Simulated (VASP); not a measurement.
**SnO2: relaxation of the atoms with PBEsol**

SnO2:

```
Sn O
1.0
     4.76866    0.00000    0.00000
     0.00000    4.77007    0.00000
     0.00000    0.00000    3.27622
Sn O
2 4
Direct
  0.50000 0.50000 0.50000
  0.00000 0.00000 0.00000
  0.30621 0.30635 0.00000
  0.80621 0.19365 0.50000
  0.19379 0.80635 0.50000
  0.69379 0.69365 0.00000
```

This cell differs from its parent crystal: strain along c alone, the other axes held: +2.0 %.

| Quantity | Value |
| --- | --- |
| Program | VASP 6.6.1 |
| Task | relaxation of the atoms |
| Functional | PBEsol |
| Potentials or basis | VASP PAW PBE potentials, release 64 (Sn_d, O) |
| Cutoff | 520 eV |
| k mesh | 6 × 6 × 8 |
| Occupations | gaussian, width 0.02 eV |
| Spin | no spin polarisation |
| Dipole correction | no |
| Further INCAR settings | ALGO = Normal; EDIFF = 1e-06; IBRION = 2; EDIFFG = -0.008; NSW = 60 |

```yaml
Energy_gained_by_relaxing: 0.2 meV/atom
Ionic_steps: 2
Pressure_after_relaxing: -3.8 GPa
Band_gap_on_the_k_mesh: 0.64 eV
```

Stress tensor (GPa, compression positive):
```
-2.23  0.00  0.00
 0.00 -2.25  0.00
 0.00  0.00 -6.81
```

The path:
| step | energy change (eV) | largest force (eV/Å) | pressure (GPa) |
| --- | --- | --- | --- |
| 1 | 0.0000 | 0.0975 | -3.85 |
| 2 | -0.0009 | 0.0003 | -3.76 |

Final structure:
```
Sn O
1.0
     4.76866    0.00000    0.00000
     0.00000    4.77007    0.00000
     0.00000    0.00000    3.27622
Sn O
2 4
Cartesian
  2.3843 2.3850 1.6381
  4.7687 0.0000 0.0000
  1.4635 1.4646 3.2762
  3.8479 0.9204 1.6381
  0.9208 3.8496 1.6381
  3.3051 3.3055 0.0000
```

Levels at points of the mesh, in eV from the valence-band top:
| k point | band 23 | band 24 | band 25 | band 26 | band 27 | band 28 | band 29 | band 30 |
| --- | --- | --- | --- | --- | --- | --- | --- | --- |
| (0.00, 0.00, 0.00) | -1.32 | -0.73 | -0.73 | 0.00 | 0.64 | 5.47 | 5.81 | 5.81 |
| (0.50, 0.00, 0.00) | -1.26 | -1.26 | -0.61 | -0.61 | 3.91 | 3.91 | 6.54 | 6.54 |
| (0.00, 0.50, 0.00) | -1.26 | -1.26 | -0.60 | -0.60 | 3.91 | 3.91 | 6.54 | 6.54 |
| (0.50, 0.50, 0.00) | -1.40 | -1.40 | -0.83 | -0.83 | 4.24 | 4.24 | 6.99 | 6.99 |
| (0.00, 0.00, 0.50) | -1.60 | -1.60 | -1.21 | -1.21 | 5.63 | 5.63 | 9.34 | 9.34 |
| (0.50, 0.00, 0.50) | -1.03 | -1.03 | -0.70 | -0.70 | 5.92 | 5.92 | 7.66 | 7.66 |
| (0.00, 0.50, 0.50) | -1.03 | -1.03 | -0.70 | -0.70 | 5.92 | 5.92 | 7.66 | 7.66 |
| (0.50, 0.50, 0.50) | -0.92 | -0.92 | -0.76 | -0.76 | 4.39 | 4.39 | 8.50 | 8.50 |

Run time: 72 s on 2 MPI ranks on AMD EPYC 9R45 96-Core Processor (Zen 5) (shared host), peak memory 0.25 GiB a rank.

Caveat: the cell differs from its parent crystal (strain along c alone, the other axes held: +2.0 %); semilocal functionals underestimate gaps, and a narrow one can read as zero; the PAW data sets were made with another functional, which shifts forces and pressure a little; spin-orbit coupling is left out, which moves the levels of the heavy elements.
